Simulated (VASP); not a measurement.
# HfC (Pm-3m) in VASP: a series of runs, part 2 of 2

VASP 6.6.1. The steps go on from the part before.

## Step 3: Single point, PBEsol

This run uses another cell than the first one, of 12.59 Å³/atom.

The input, INCAR:

```
ALGO = Normal
EDIFF = 1E-6
ENCUT = 600
GGA = PS
GGA_COMPAT = F
ISIF = 2
ISMEAR = 0
LASPH = T
LCHARG = F
LREAL = F
LWAVE = F
NBANDS = 14
NELM = 120
PREC = Accurate
SIGMA = 0.05
```

The input, KPOINTS:

```
k-points
0
Gamma
  6 6 6
```

The input, POSCAR:

```
HfC
1.0
    2.9307469795      0.0000000000      0.0000000000
    0.0000000000      2.9307469795      0.0000000000
    0.0000000000      0.0000000000      2.9307469795
Hf C
1 1
Direct
    0.0000000000      0.0000000000      0.0000000000
    0.5000000000      0.5000000000      0.5000000000
```

Potentials or basis: VASP PAW PBE potentials, release 64 (Hf_pv, C).

Launch:

```
> cat potpaw_PBE.64/Hf_pv/POTCAR potpaw_PBE.64/C/POTCAR > POTCAR
> mpirun -np 1 vasp_std > vasp.out
```

OUTCAR:

```text
EDIFF = 1E-6
   ENCUT = 600
   GGA = PS
   ISIF = 2
   ISMEAR = 0
   LASPH = T
   LREAL = F
   NELM = 120
   PREC = Accurate

 ion  position               nearest neighbor table
   1  0.000  0.000  0.000-   2 2.54   2 2.54   2 2.54   2 2.54   2 2.54   2 2.54   2 2.54   2 2.54

   2  0.500  0.500  0.500-   1 2.54   1 2.54   1 2.54   1 2.54   1 2.54   1 2.54   1 2.54   1 2.54

  LATTYP: Found a simple cubic cell.
 ALAT       =     2.9307469795

  Lattice vectors:

 A1 = (   2.9307469795,   0.0000000000,   0.0000000000)
 A2 = (   0.0000000000,   2.9307469795,   0.0000000000)
 A3 = (   0.0000000000,   0.0000000000,   2.9307469795)

Analysis of symmetry for initial positions (statically):
=====================================================================
 Subroutine PRICEL returns:
 Original cell was already a primitive cell.

 Routine SETGRP: Setting up the symmetry group for a
 simple cubic supercell.

 Subroutine GETGRP returns: Found 48 space group operations
 (whereof 48 operations were pure point group operations)
 out of a pool of 48 trial point group operations.

The static configuration has the point symmetry O_h .

Analysis of symmetry for dynamics (positions and initial velocities):
=====================================================================
 Subroutine PRICEL returns:
 Original cell was already a primitive cell.

 Routine SETGRP: Setting up the symmetry group for a
 simple cubic supercell.

 Subroutine GETGRP returns: Found 48 space group operations
 (whereof 48 operations were pure point group operations)
 out of a pool of 48 trial point group operations.

The dynamic configuration has the point symmetry O_h .

 Subroutine INISYM returns: Found 48 space group operations
 (whereof 48 operations are pure point group operations),
 and found     1 'primitive' translations

----------------------------------------------------------------------------------------
[... 116 lines left out ...]
   IVDW    =     0    specifies the selected vdW correction
   LEPSILON=     F    determine dielectric tensor
   LRPA    =     F    only Hartree local field effects (RPA)
 non-spin polarized calculation
 Gauss-broadening in eV      SIGMA  =   0.05
  energy-cutoff  :      600.00
  volume of cell :       25.17
 maximum number of plane-waves:       852
 NGX is ok and might be reduce to    24

 number of electron      14.0000003 magnetization

 Free energy of the ion-electron system (eV)
  ---------------------------------------------------
  ext. energy  EPLUGINS =         0.00000000
  ---------------------------------------------------
  free energy    TOTEN  =       -19.42911477 eV

  energy without entropy =      -19.42083180  energy(sigma->0) =      -19.42497329

 E-fermi :   6.1653     XC(G=0): -12.5136

 val. band max:        6.1639926892   @ k =   0.3333   0.1667   0.0000
 cond. band min:       6.3293020458   @ k =   0.5000   0.5000   0.1667
 fundamental gap:      0.1653093566
 Fermi energy:         6.1653455050

 k-point     1 :       0.0000    0.0000    0.0000
  band No.  band energies     occupation
      1     -23.8235      2.00000
      2     -23.8235      2.00000
      3     -23.8235      2.00000
      4      -6.3827      2.00000
      5       4.3481      2.00000
      6       4.3481      2.00000
      7       7.2381      0.00000
      8       7.2381      0.00000
      9       7.2381      0.00000
     10      12.1103      0.00000
     11      12.1103      0.00000
     12      12.1103      0.00000
     13      12.2063      0.00000
     14      19.3459      0.00000
[... 309 lines left out ...]
      1     -24.4781      2.00000
      2     -24.4781      2.00000
      3     -24.4781      2.00000
      4      -1.0348      2.00000
      5       0.8706      2.00000
      6       0.8706      2.00000
      7       0.8706      2.00000
      8      14.5511      0.00000
      9      14.5511      0.00000
     10      14.5511      0.00000
     11      14.9233      0.00000
     12      14.9233      0.00000
     13      15.3637      0.00000
     14      15.3637      0.00000

------------------------ aborting loop because EDIFF is reached ----------------------------------------

  FORCE on cell =-STRESS in cart. coord.  units (eV):
  Direction    XX          YY          ZZ          XY          YZ          ZX
  --------------------------------------------------------------------------------------
  -------------------------------------------------------------------------------------
  Total       -2.1057268     -2.1057268     -2.1057268      0.0000000      0.0000000      0.0000000
  in kB     -134.0224764   -134.0224764   -134.0224764      0.0000000      0.0000000      0.0000000
  external PRESSURE =    -134.0224764 kB  Pullay stress =       0.0000000 kB

 VOLUME and BASIS-vectors are now :
 -----------------------------------------------------------------------------
  energy-cutoff  :      600.00
  volume of cell :       25.17
      direct lattice vectors                 reciprocal lattice vectors
     2.930746979  0.000000000  0.000000000     0.341209940  0.000000000  0.000000000
     0.000000000  2.930746979  0.000000000     0.000000000  0.341209940  0.000000000
     0.000000000  0.000000000  2.930746979     0.000000000  0.000000000  0.341209940

 POSITION                                       TOTAL-FORCE (eV/Angst)
 -----------------------------------------------------------------------------------
      0.00000      0.00000      0.00000         0.000000      0.000000      0.000000
      1.46537      1.46537      1.46537         0.000000      0.000000      0.000000
 -----------------------------------------------------------------------------------
    total drift:                                0.000000      0.000000     -0.000000

  FREE ENERGIE OF THE ION-ELECTRON SYSTEM (eV)
  ---------------------------------------------------
  free  energy   TOTEN  =       -19.4291147743 eV

  energy  without entropy=      -19.4208318013  energy(sigma->0) =      -19.42497329
```

OSZICAR:

```text
N       E                     dE             d eps       ncg     rms          rms(c)
DAV:   1     0.297960752409E+02    0.29796E+02   -0.76621E+03   560   0.105E+03
DAV:   2    -0.207118956782E+02   -0.50508E+02   -0.47394E+02   722   0.219E+02
DAV:   3    -0.223740761704E+02   -0.16622E+01   -0.16543E+01   662   0.283E+01
DAV:   4    -0.223818129294E+02   -0.77368E-02   -0.77363E-02   686   0.233E+00
DAV:   5    -0.223818597712E+02   -0.46842E-04   -0.46842E-04   650   0.159E-01    0.426E+01
DAV:   6    -0.199593261564E+02    0.24225E+01   -0.16700E+01   608   0.178E+01    0.350E+01
DAV:   7    -0.194827552020E+02    0.47657E+00   -0.11683E+00   614   0.643E+00    0.253E+01
DAV:   8    -0.194546896353E+02    0.28066E-01   -0.26102E-01   586   0.370E+00    0.123E+01
DAV:   9    -0.194321622301E+02    0.22527E-01   -0.29465E-02   590   0.140E+00    0.623E-01
DAV:  10    -0.194341156705E+02   -0.19534E-02   -0.12235E-02   660   0.686E-01    0.619E-01
DAV:  11    -0.194292101573E+02    0.49055E-02   -0.36381E-03   620   0.428E-01    0.150E-01
DAV:  12    -0.194291818110E+02    0.28346E-04   -0.30412E-04   632   0.129E-01    0.864E-02
DAV:  13    -0.194291319647E+02    0.49846E-04   -0.24515E-05   686   0.358E-02    0.358E-02
DAV:  14    -0.194291147004E+02    0.17264E-04   -0.15756E-05   674   0.273E-02    0.511E-03
DAV:  15    -0.194291147743E+02   -0.73903E-07   -0.13001E-06   488   0.847E-03
   1 F= -.19429115E+02 E0= -.19424973E+02  d E =-.828297E-02
```

It took 7.2 s on 1 thread of Intel Xeon 8481C, shared host; peak memory 0.14 GiB.

Results:

```yaml
Free_energy: -19.4291 eV
Pressure: -13.4 GPa
Band_gap_on_the_k_mesh: zero (bands 7 and 8 overlap by 1.76 eV)
```

Levels at points of the mesh, in eV from the Fermi level:
```
           k point  band 4  band 5  band 6  band 7  band 8  band 9  band 10  band 11
(0.00, 0.00, 0.00)  -12.55   -1.82   -1.82    1.07    1.07    1.07     5.94     5.94
(0.50, 0.00, 0.00)   -9.37   -6.61   -0.97   -0.97   -0.68    6.48     6.63     8.10
(0.50, 0.50, 0.00)   -9.87   -2.58   -2.58   -1.18    1.96    3.06     3.06     4.56
(0.50, 0.50, 0.50)   -7.20   -5.29   -5.29   -5.29    8.39    8.39     8.39     8.76
```

Caveat: the cell stands under tension; the PAW data sets were made with another functional, which shifts forces and pressure a little; spin-orbit coupling is left out, which moves the levels of the heavy elements.

The gap in the log of VASP goes by the Fermi energy; the results here count the filled bands.